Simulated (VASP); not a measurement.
Here is a VASP 6.6.1 calculation.

File INCAR:

```
  PREC = Accurate
  ENCUT = 600
  EDIFF = 1E-7
  ISMEAR = -1
  SIGMA = 0.05
  LREAL = False
  LASPH = True
  NELM = 60
  ALGO = Normal
  ISIF = 3
  LWAVE = False
  LCHARG = False
  GGA = PE
  IBRION = 2
  NSW = 60
  EDIFFG = -0.005
  PSTRESS = 18.0
```

The input KPOINTS:

```
Automatic mesh
0
Gamma
  7 7 10
```

Contents of POSCAR:

```
Zr
1.0
    5.0442685241      0.0000000000      0.0000000000
   -2.5221342621      4.3684646854      0.0000000000
    0.0000000000      0.0000000000      3.1274464850
Zr
3
Direct
    0.0000000000      0.0000000000      0.0000000000
    0.3333333333      0.6666666667      0.5000000000
    0.6666666667      0.3333333333      0.5000000000
```

Potentials or basis: VASP PAW PBE potentials, release 64 (Zr_sv).

The run is started by

```console
$ cat potpaw_PBE.64/Zr_sv/POTCAR > POTCAR
$ mpirun -np 1 vasp_std > vasp.out
```

(1) What does it give for the relaxed volume?

(2) What does it give for the relaxed cell?

(3) What does it give for the space group after relaxing (to 0.1 Å)?

(4) Predict the band gap on the k mesh.

## Answers

(1) 22.69 Å³/atom.

(2) a = 5.012 Å, b = 5.012 Å, c = 3.129 Å, α = 90.00°, β = 90.00°, γ = 120.00°.

(3) P6/mmm (No. 191).

(4) zero (bands 18 and 19 overlap by 0.48 eV).

Caveat: the cell is relaxed towards a set pressure, so the run minimises the enthalpy, not the energy.

The PBE cell relaxation behind this (3 atoms in its input) took 6.3 min of wall time on one MPI rank of virtual AMD Turin. The host was shared, so the time is rough.
